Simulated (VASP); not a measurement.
# AlSn (P-6m2) in VASP: further runs

AlSn is run at these levels: PBE, LDA, PBEsol; tasks: vibrations by perturbation theory, elastic constants.

Everything below comes from runs of VASP 6.6.1. Logs are shortened: lines on timing, memory, paths and dates and some standing lists are left out, and cuts for length are marked.

### 1 The cell of the first run

It takes space group P-6m2 (No. 187, hexagonal). Conventional cell: a = 4.198 Å, b = 4.198 Å, c = 3.307 Å, α = 90.00°, β = 90.00°, γ = 120.00°. Sn (site symmetry -6m2) has 6 Al at 2.93 Å and 2 Sn at 3.31 Å within 3.9 Å. Within 3.9 Å of Al (site symmetry -6m2) lie 6 Sn at 2.93 Å and 2 Al at 3.31 Å.

### 2 Vibrations by perturbation theory, PBE

The input, INCAR:

```
PREC = Accurate ; ENCUT = 520
EDIFF = 1E-8 ; ISMEAR = -1
SIGMA = 0.05 ; LREAL = False
LASPH = True ; NELM = 80
ALGO = Normal ; ISIF = 2
LWAVE = False ; LCHARG = False
GGA = PE ; IBRION = 8
NSW = 1
```

The input, KPOINTS:

```
Automatic mesh
0
Gamma
  5 5 6
```

The input, POSCAR:

```
AlSn
1.0
    4.1981056157      0.0000000000      0.0000000000
   -2.0990528078      3.6356661109      0.0000000000
    0.0000000000      0.0000000000      3.3068470000
Sn Al
1 1
Direct
    0.3333333333      0.6666666667      0.5000000000
    0.0000000000      0.0000000000      0.0000000000
```

Potentials or basis: VASP PAW PBE potentials, release 64 (Sn_d, Al).

Run with:

```
$ cat potpaw_PBE.64/Sn_d/POTCAR potpaw_PBE.64/Al/POTCAR > POTCAR
$ mpirun -np 1 vasp_std > vasp.out
```

OUTCAR:

```text
PREC = Accurate
   ENCUT = 520
   EDIFF = 1E-8
   ISMEAR = -1
   LREAL = False
   LASPH = True
   NELM = 80
   ISIF = 2
   GGA = PE
   IBRION = 8
   NSW = 1

 ion  position               nearest neighbor table
   1  0.333  0.667  0.500-   2 2.93   2 2.93   2 2.93   2 2.93   2 2.93   2 2.93
   2  0.000  0.000  0.000-   1 2.93   1 2.93   1 2.93   1 2.93   1 2.93   1 2.93

  LATTYP: Found a hexagonal cell.
 ALAT       =     4.1981056157
 C/A-ratio  =     0.7876998110

  Lattice vectors:

 A1 = (   4.1981056157,   0.0000000000,   0.0000000000)
 A2 = (  -2.0990528078,   3.6356661109,   0.0000000000)
 A3 = (   0.0000000000,   0.0000000000,   3.3068470000)

Analysis of symmetry for initial positions (statically):
=====================================================================
 Subroutine PRICEL returns:
 Original cell was already a primitive cell.

 Routine SETGRP: Setting up the symmetry group for a
 hexagonal supercell.

 Subroutine GETGRP returns: Found 12 space group operations
 (whereof 12 operations were pure point group operations)
 out of a pool of 24 trial point group operations.

The static configuration has the point symmetry D_3h.

Analysis of symmetry for dynamics (positions and initial velocities):
=====================================================================
 Subroutine PRICEL returns:
 Original cell was already a primitive cell.

 Routine SETGRP: Setting up the symmetry group for a
 hexagonal supercell.

 Subroutine GETGRP returns: Found 12 space group operations
 (whereof 12 operations were pure point group operations)
 out of a pool of 24 trial point group operations.

The dynamic configuration has the point symmetry D_3h.

 Subroutine INISYM returns: Found 12 space group operations
 (whereof 12 operations are pure point group operations),
 and found     1 'primitive' translations

----------------------------------------------------------------------------------------

                                     Primitive cell

  volume of cell :      50.4721
[... 450 lines left out ...]

 VOLUME and BASIS-vectors are now :
 -----------------------------------------------------------------------------
  energy-cutoff  :      520.00
  volume of cell :       50.47
      direct lattice vectors                 reciprocal lattice vectors
     4.198105616  0.000000000  0.000000000     0.238202678  0.137526380  0.000000000
    -2.099052808  3.635666111  0.000000000     0.000000000  0.275052760  0.000000000
     0.000000000  0.000000000  3.306847000     0.000000000  0.000000000  0.302402863

 POSITION                                       TOTAL-FORCE (eV/Angst)
 -----------------------------------------------------------------------------------
     -0.00000      2.42378      1.65342         0.000000      0.000000      0.000000
      0.00000      0.00000      0.00000        -0.000000      0.000000      0.000000
 -----------------------------------------------------------------------------------
    total drift:                                0.000000     -0.000000     -0.000000

  FREE ENERGIE OF THE ION-ELECTRON SYSTEM (eV)
  ---------------------------------------------------
  free  energy   TOTEN  =        -7.1260574222 eV

  energy  without entropy=       -7.1172080530  energy(sigma->0) =       -7.12163274

[... ionic steps 2 to 3 ...]

--------------------------------------- Ionic step        4  -------------------------------------------

------------------------ aborting loop because EDIFF is reached ----------------------------------------
[... 11 lines left out ...]
[... ionic steps 8 to 8 ...]

--------------------------------------- Ionic step        9  -------------------------------------------

 Free energy of the ion-electron system (eV)
  ---------------------------------------------------
  ---------------------------------------------------
  free energy    TOTEN  =        -0.00505317 eV

  energy without entropy =       -0.00505317

------------------------ aborting loop because EDIFF is reached ----------------------------------------

 INTERNAL STRAIN TENSOR  FOR ION    2  DIRECTION 3   (eV/Angst):
 -----------------------------------------------------------------------------
    -0.00035  0.00000  0.00000
    -0.00000 -0.00035  0.00000
    -0.00000 -0.00000 -0.00313

 INTERNAL STRAIN TENSOR FOR ION    2 for displacements in x,y,z  (eV/Angst):
          X           Y           Z          XY          YZ          ZX
  --------------------------------------------------------------------------------
  x    -0.00000     0.00000     0.00000    -4.06142     0.00000     0.00000
  y    -4.06142     4.06142     0.00000     0.00000     0.00000     0.00000
  z     0.00000     0.00000     0.00000     0.00000     0.00000     0.00000

 SECOND DERIVATIVES (NOT SYMMETRIZED)
 ------------------------------------
               1X          1Y          1Z          2X          2Y          2Z
  1X    -3.795708   -0.000000    0.000000    3.795708    0.000000    0.000000
  1Y    -0.000000   -3.795708    0.000000    0.000000    3.795708    0.000000
  1Z     0.000000    0.000000   -1.011987   -0.000000    0.000000    1.011987
  2X     3.804478    0.000000    0.000000   -3.804478   -0.000000    0.000000
  2Y     0.000000    3.804478    0.000000   -0.000000   -3.804478    0.000000
  2Z     0.000000    0.000000    1.015976    0.000000    0.000000   -1.015976

 Eigenvectors and eigenvalues of the dynamical matrix
 ----------------------------------------------------

   1 f  =    6.502035 THz    40.853489 2PiTHz  216.884532 cm-1    26.890243 meV
             X         Y         Z           dx          dy          dz
     -0.000000  2.423777  1.653423     0.407699    0.136480    0.000000
      0.000000  0.000000  0.000000    -0.856161   -0.286605   -0.000000
[... 21 lines left out ...]
   6 f/i=    0.002912 THz     0.018300 2PiTHz    0.097149 cm-1     0.012045 meV
             X         Y         Z           dx          dy          dz
     -0.000000  2.423777  1.653423     0.851186   -0.301061   -0.000000
      0.000000  0.000000  0.000000     0.405330   -0.143364   -0.000000

--------------------------------------------------------------------------------------------------------

 ELASTIC MODULI CONTR FROM IONIC RELAXATION (kBar)
 Direction    XX          YY          ZZ          XY          YZ          ZX
 --------------------------------------------------------------------------------
 XX        -134.0697    134.0697     -0.0000     -0.0000      0.0000      0.0000
 YY         134.0697   -134.0697      0.0000     -0.0000      0.0000     -0.0000
 ZZ          -0.0000      0.0000     -0.0000     -0.0000      0.0000     -0.0000
 XY          -0.0000     -0.0000     -0.0000   -134.0697      0.0000     -0.0000
 YZ           0.0000      0.0000      0.0000      0.0000      0.0000      0.0000
 ZX           0.0000     -0.0000     -0.0000     -0.0000      0.0000     -0.0000
 --------------------------------------------------------------------------------
```

OSZICAR:

```text
N       E                     dE             d eps       ncg     rms          rms(c)
DAV:   1     0.886731974352E+02    0.88673E+02   -0.83683E+03   484   0.168E+03
DAV:   2    -0.802142226287E+00   -0.89475E+02   -0.87026E+02   496   0.348E+02
DAV:   3    -0.697846808951E+01   -0.61763E+01   -0.60910E+01   584   0.867E+01
DAV:   4    -0.715214453176E+01   -0.17368E+00   -0.17347E+00   564   0.154E+01
DAV:   5    -0.716042123483E+01   -0.82767E-02   -0.82765E-02   704   0.327E+00    0.221E+00
[... 77 lines left out ...]
RMM:   7    -0.505278221209E-02    0.14742E-06   -0.53634E-09  1077   0.510E-04    0.192E-04
RMM:   8    -0.505314398967E-02   -0.36178E-06   -0.54690E-09  1050   0.271E-04    0.267E-05
RMM:   9    -0.505311817644E-02    0.25813E-07   -0.26172E-09  1081   0.933E-05    0.104E-05
RMM:  10    -0.505317185544E-02   -0.53679E-07    0.20321E-09  1076   0.332E-05    0.313E-06
RMM:  11    -0.505317122438E-02    0.63106E-09   -0.34249E-09  1165   0.121E-05    0.165E-06
 Linear response finished
```

Wall time 80 s (1 thread of Intel Xeon 6975P-C (Granite Rapids), shared host); peak memory 0.26 GiB.

What came out:

- Highest phonon frequency at Γ, LO-TO splitting left out: 217 cm⁻¹

Phonon frequencies in cm⁻¹ (negative: imaginary):
```tsv
q point	frequencies
(0.000, 0.000, 0.000)	0 0 0 112 217 217
```

Caveat: spin-orbit coupling is left out, which moves the levels of the heavy elements.

### 3 Elastic constants, LDA

The input, INCAR:

```
PREC = Accurate ; ENCUT = 600
EDIFF = 1E-8 ; ISMEAR = -1
SIGMA = 0.05 ; LREAL = False
LASPH = True ; NELM = 60
ALGO = Normal ; ISIF = 3
LWAVE = False ; LCHARG = False
GGA = CA ; IBRION = 6
NFREE = 2 ; POTIM = 0.015
NSW = 1
```

KPOINTS is that of step 2.

POSCAR is that of step 2.

Potentials or basis: VASP PAW LDA potentials, release 64 (Sn_d, Al).

Run with:

```
$ cat potpaw_LDA.64/Sn_d/POTCAR potpaw_LDA.64/Al/POTCAR > POTCAR
$ mpirun -np 1 vasp_std > vasp.out
```

Run time: 2.2 min. Hardware: 1 thread of Intel Xeon 6975P-C (Granite Rapids), shared host; peak memory 0.24 GiB.

Results (log left out):

```
Voigt bulk modulus                                      : 44 GPa
Highest phonon frequency at Γ, LO-TO splitting left out : 206 cm⁻¹
```

Phonon frequencies in cm⁻¹ (negative: imaginary):
```tsv
q point	frequencies
(0.000, 0.000, 0.000)	0 0 0 94 206 206
```

Elastic tensor in Voigt notation (GPa, in the Cartesian axes of the cell as first typed):
```
56 20 44  0  0  0
20 56 44  0  0  0
44 44 67  0  0  0
 0  0  0  8  0  0
 0  0  0  0  8  0
 0  0  0  0  0 18
```

Clamped-ion elastic tensor (GPa):
```
67 10 44  0  0  0
10 67 44  0  0  0
44 44 67  0  0  0
 0  0  0  8  0  0
 0  0  0  0  8  0
 0  0  0  0  0 28
```

Pressure term: the pressures along x, y and z are −2.8, −2.8 and −4.0 GPa, from OUTCAR's first "in kB" line. By the convention of its IBRION = 6 tables, VASP leaves the pressure out of the nine constants of the upper-left block (C11, C12, …, C33). The slopes of stress against strain, which give the moduli and decide stability, include it. So each of those nine had the mean of the pressures along its two axes added, and the others, such as C44, are unchanged. For a stress that isn't hydrostatic this is approximate, and the constants may still be off by about 1.1 GPa. That makes C11 56 GPa in place of 59, and the Voigt bulk modulus 44 GPa in place of 47.

Caveat: the cell is under stress, which shifts elastic constants; spin-orbit coupling is left out, which moves the levels of the heavy elements.

[end of part 1 of 2]
